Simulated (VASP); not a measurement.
# PtSe2S in VASP: a series of runs, part 2 of 2

VASP 6.6.1.

### Step 3. Single point, PBE+D3(BJ), collinear spin

INCAR reads:

```
SYSTEM = PtSe2S
PREC = Accurate
ENCUT = 400
EDIFF = 1E-6
ISMEAR = 0
SIGMA = 0.05
LREAL = .False.
LASPH = .True.
NELM = 200
ALGO = Normal
ISIF = 2
LWAVE = .False.
LCHARG = .True.
ISPIN = 2
MAGMOM = 0 0 0 2
LORBIT = 11
LMAXMIX = 4
LDIPOL = .True.
IDIPOL = 3
DIPOL = 0.5 0.5 0.298
GGA = PE
IVDW = 12
LELF = .True.
LVHAR = .True.
LVACPOTAV = .True.
NBANDS = 26
GGA_COMPAT = .False.
NELMDL = -8
```

KPOINTS reads:

```
Automatic mesh
0
Gamma
  9 9 1
  0 0 0
```

POSCAR reads:

```
PtSe2S
1.0
    3.7070357926      0.0000000000      0.0000000000
   -1.8535178963      3.2103871691      0.0000000000
    0.0000000000      0.0000000000     19.6490807299
Se Pt S
2 1 1
Direct
    0.6666666667      0.3333333333      0.2035718645
    0.3333333333      0.6666666667      0.3383914404
    0.0000000000      0.0000000000      0.2709816524
    0.7777777778      0.2222222222      0.3785968836
```

Potentials or basis: VASP PAW PBE potentials, release 64 (Se, Pt, S).

Command:

```console
> cat potpaw_PBE.64/Se/POTCAR potpaw_PBE.64/Pt/POTCAR potpaw_PBE.64/S/POTCAR > POTCAR
> mpirun -np 1 vasp_std > vasp.out
```

OUTCAR:

```text
SYSTEM = PtSe2S
   PREC = Accurate
   ENCUT = 400
   EDIFF = 1E-6
   ISMEAR = 0
   LREAL = .False.
   LASPH = .True.
   NELM = 200
   ISIF = 2
   ISPIN = 2
   LORBIT = 11
   GGA = PE
   IVDW = 12
   NELMDL = -8
 IVDW          = 12

 ion  position               nearest neighbor table
   1  0.667  0.333  0.204-   3 2.52   3 2.52   3 2.52
   2  0.333  0.667  0.338-   4 2.05   4 2.05   3 2.52   3 2.52   3 2.52
   3  0.000  0.000  0.271-   1 2.52   1 2.52   1 2.52   2 2.52   2 2.52   2 2.52   4 2.55
   4  0.778  0.222  0.379-   2 2.05   2 2.05   3 2.55

  LATTYP: Found a hexagonal cell.
 ALAT       =     3.7070357926
 C/A-ratio  =     5.3004831432

  Lattice vectors:

 A1 = (   3.7070357926,   0.0000000000,   0.0000000000)
 A2 = (  -1.8535178963,   3.2103871691,   0.0000000000)
 A3 = (   0.0000000000,   0.0000000000,  19.6490807299)

Analysis of symmetry for initial positions (statically):
[... 1605 lines left out ...]
 Edisp (eV)   -1.39331

 E8    (eV) :    -0.6158

  FORCE on cell =-STRESS in cart. coord.  units (eV):
  Direction    XX          YY          ZZ          XY          YZ          ZX
  --------------------------------------------------------------------------------------
  -------------------------------------------------------------------------------------
  Total       9.29828    20.36617     8.50465     9.58508     1.20998    -2.09575
  in kB      63.70693   139.53835    58.26938    65.67194     8.29014   -14.35895
  external pressure =       87.17 kB  Pullay stress =        0.00 kB

 VOLUME and BASIS-vectors are now :
 -----------------------------------------------------------------------------
  energy-cutoff  :      400.00
  volume of cell :      233.84
      direct lattice vectors                 reciprocal lattice vectors
     3.707035793  0.000000000  0.000000000     0.269757309  0.155744455  0.000000000
    -1.853517896  3.210387169  0.000000000     0.000000000  0.311488910  0.000000000
     0.000000000  0.000000000 19.649080730     0.000000000  0.000000000  0.050892966

 POSITION                                       TOTAL-FORCE (eV/Angst)
 -----------------------------------------------------------------------------------
      1.85352      1.07013      4.00000         0.065109     -0.037591     -0.385311
     -0.00000      2.14026      6.64908         0.164613     -0.095039     -3.252509
      0.00000      0.00000      5.32454         0.824023     -0.475750     -2.200384
      2.47136      0.71342      7.43908        -1.053745      0.608380      5.838204
 -----------------------------------------------------------------------------------
    total drift:                                0.000013     -0.000008      0.000471

  FREE ENERGIE OF THE ION-ELECTRON SYSTEM (eV)
  ---------------------------------------------------
  free  energy   TOTEN  =       -15.6706837034 eV

  energy  without entropy=      -15.6683671384  energy(sigma->0) =      -15.66952542

 vacuum level on the upper side and lower side of the slab         3.782         3.794

 total charge

# of ion       s       p       d       tot
------------------------------------------
    1        1.486   2.224   0.062   3.772
    2        1.527   2.292   0.250   4.069
    3        0.680   0.658   8.156   9.494
    4        1.392   2.411   0.000   3.803
--------------------------------------------------
tot          5.084   7.586   8.468  21.138

 magnetization (x)

# of ion       s       p       d       tot
------------------------------------------
    1        0.000  -0.000   0.000  -0.000
    2       -0.000  -0.000   0.000  -0.000
    3       -0.000  -0.000  -0.000  -0.000
    4       -0.000  -0.000   0.000  -0.000
--------------------------------------------------
tot         -0.000  -0.000  -0.000  -0.000
```

OSZICAR:

```text
N       E                     dE             d eps       ncg     rms          rms(c)
DAV:   1     0.184416126171E+03    0.18442E+03   -0.86644E+03  2600   0.661E+02
DAV:   2     0.273323680949E+01   -0.18168E+03   -0.16679E+03  3604   0.159E+02
DAV:   3    -0.140517398038E+02   -0.16785E+02   -0.16520E+02  3202   0.527E+01
[... 22 lines left out ...]
DAV:  26    -0.142773635924E+02   -0.33761E-04   -0.40438E-06  2624   0.545E-03    0.173E-03
DAV:  27    -0.142773679068E+02   -0.43145E-05   -0.48755E-07  2584   0.248E-03    0.128E-03
DAV:  28    -0.142773714886E+02   -0.35817E-05   -0.34516E-07  2386   0.216E-03    0.709E-04
DAV:  29    -0.142773728193E+02   -0.13307E-05   -0.30347E-07  2436   0.155E-03    0.388E-04
DAV:  30    -0.142773733253E+02   -0.50609E-06   -0.40454E-08  2258   0.991E-04
   1 F= -.15670684E+02 E0= -.15669525E+02  d E =-.231657E-02  mag=    -0.0000
```

stdout:

```text
POSCAR found type information on POSCAR SePtS
 POSCAR found :  3 types and       4 ions
 scaLAPACK will be used
 LDA part: xc-table for (Slater+PW92), standard interpolation
 POSCAR, INCAR and KPOINTS ok, starting setup
 FFT: planning ... GRIDC
 FFT: planning ... GRID_SOFT
 FFT: planning ... GRID
 WAVECAR not read
 entering main loop
 -----------------------------------------------------------------------------
|                                                                             |
|           W    W    AA    RRRRR   N    N  II  N    N   GGGG   !!!           |
|           W    W   A  A   R    R  NN   N  II  NN   N  G    G  !!!           |
|           W    W  A    A  R    R  N N  N  II  N N  N  G       !!!           |
|           W WW W  AAAAAA  RRRRR   N  N N  II  N  N N  G  GGG   !            |
|           WW  WW  A    A  R   R   N   NN  II  N   NN  G    G                |
|           W    W  A    A  R    R  N    N  II  N    N   GGGG   !!!           |
|                                                                             |
|     Did not find any points to average over, which means that no vacuum     |
|     field-free region was found. Please increase the size of  your cell     |
|     in the dimension of the dipole correction to obtain accurate            |
|     workfunction values.                                                    |
|                                                                             |
 -----------------------------------------------------------------------------
```

Run time: 9.3 min. Hardware: 1 thread of Oxide Virtual Turin-like, shared host; peak memory 0.38 GiB.

Results:

* Free energy: -15.6707 eV
* Largest force: 5.964 eV/Å
* Band gap on the k mesh: zero (filled and empty bands overlap)
* Net moment: 0.00 μB per cell
* Valence electrons inside the program's atomic spheres: Se 3.77, 4.07; Pt 9.49; S 3.80
* Dispersion energy per atom: -0.348 eV

Forces in eV/Å, atoms in the order of the input:
```
Se   0.065 -0.038 -0.385
Se   0.165 -0.095 -3.253
Pt   0.824 -0.476 -2.200
S   -1.054  0.608  5.838
```

Levels at points of the mesh, in eV from the Fermi level:
Spin up:
```csv
k point,band 11,band 12,band 13,band 14,band 15,band 16,band 17,band 18
"(0.00, 0.00, 0.00)",-2.66,-1.40,-0.91,-0.59,0.41,1.62,4.08,4.09
```
Spin down:
| k point | band 10 | band 11 | band 12 | band 13 | band 14 | band 15 | band 16 | band 17 | band 18 | band 19 |
| --- | --- | --- | --- | --- | --- | --- | --- | --- | --- | --- |
| (0.00, 0.00, 0.00) | -3.17 | -2.66 | -1.40 | -0.91 | -0.59 | 0.41 | 1.62 | 4.08 | 4.09 | 4.31 |

Caveat: spin-orbit coupling is left out, which moves the levels of the heavy elements.
